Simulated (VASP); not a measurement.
The system is AlNi5.

```
Al Ni
1.0
     2.52847   -0.01154    0.00501
    -0.01998    4.50699    0.00028
     0.02332    0.00075   11.82944
Al Ni
2 10
Direct
  0.96790 0.00874 0.99768
  0.51805 0.50791 0.99951
  0.45710 0.15898 0.67027
  0.99896 0.66518 0.66523
  0.01976 0.33718 0.83817
  0.53499 0.84716 0.83581
  0.51373 0.18779 0.16527
  0.99317 0.65542 0.16294
  0.99863 0.33319 0.33216
  0.51881 0.82502 0.33382
  0.98590 0.99112 0.50666
  0.49301 0.48230 0.49247
```

| Item | Value |
| --- | --- |
| Program | VASP 6.6.1 |
| Task | relaxation of cell and atoms |
| Functional | PBE |
| Potentials or basis | VASP PAW PBE potentials, release 64 (Al, Ni) |
| Cutoff | 600 eV |
| k mesh | 8 × 6 × 2 |
| Occupations | gaussian, width 0.2 eV |
| Spin | collinear spin, ferromagnetic start |
| Starting moments | [0.0, 0.0, -0.66, -0.66, -0.2, -0.2, -0.2, -0.2, -0.66, -0.66, -0.77, -0.77] μB |

At the start: pressure 4.3 GPa; volume 11.23 Å³/atom.

Q: How do energy, volume and symmetry change on relaxing?

A: Over 20 steps the energy falls by 30.1 meV/atom and the volume is 11.41 Å³/atom (+1.6 %); space group P1 (No. 1, to 0.1 Å) before, P-3m1 (No. 164, to 0.1 Å); moment 4.18 μB per cell.

Step by step:
| step | energy change (eV) | largest force (eV/Å) | pressure (GPa) | volume (Å³) |
| --- | --- | --- | --- | --- |
| 1 | 0.0000 | 1.0521 | 4.33 | 134.80 |
| 2 | -0.2271 | 0.3987 | -4.12 | 140.79 |
| 3 | -0.2294 | 0.4409 | -3.40 | 140.20 |
| 4 | -0.3217 | 0.2569 | -0.02 | 137.16 |
| 5 | -0.3228 | 0.2598 | 0.40 | 136.81 |
| 6 | -0.3387 | 0.1844 | 0.15 | 136.97 |
| 7 | -0.3475 | 0.1825 | -0.16 | 137.21 |
| 8 | -0.3533 | 0.1142 | 0.10 | 136.98 |
| 9 | -0.3538 | 0.1686 | 0.19 | 136.89 |
| 10 | -0.3569 | 0.0574 | -0.13 | 137.14 |
| 11 | -0.3570 | 0.0601 | -0.20 | 137.20 |
| 12 | -0.3586 | 0.0538 | 0.15 | 136.91 |
| 13 | -0.3588 | 0.0607 | 0.33 | 136.78 |
| 14 | -0.3598 | 0.0602 | -0.04 | 137.06 |
| 15 | -0.3599 | 0.0643 | -0.11 | 137.13 |
| 16 | -0.3604 | 0.0372 | -0.05 | 137.07 |
| 17 | -0.3606 | 0.0373 | 0.05 | 136.99 |
| 18 | -0.3610 | 0.0265 | 0.02 | 137.04 |
| 19 | -0.3611 | 0.0257 | -0.09 | 137.12 |
| 20 | -0.3613 | 0.0163 | 0.11 | 136.96 |

Final structure:
```xyz
12
Lattice="2.5738 -0.0001 -0.0001 -0.0003 4.4467 -0.0051 -0.0002 -0.0150 11.9665" Properties=species:S:1:pos:R:3 pbc="T T T"
Al    2.5731    0.0005    0.0001
Al    1.2855    2.2086   11.9635
Ni    1.2883    0.7305    7.9676
Ni    0.0010    2.9540    7.9665
Ni    2.5726    1.4662    9.9974
Ni    1.2865    3.6893    9.9945
Ni    1.2872    0.7431    1.9662
Ni    0.0031    2.9660    1.9645
Ni    2.5712    1.4776    3.9950
Ni    1.2855    3.7007    3.9927
Ni    2.5730    4.4380    5.9790
Ni    1.2864    2.2146    5.9801
```

The PBE cell relaxation behind this (12 atoms in its input) took 69 min of wall time on 4 MPI ranks of Intel Xeon 6975P-C (Granite Rapids). Command: `mpirun -np 4 vasp_std > vasp.out`. The host was shared with other jobs.
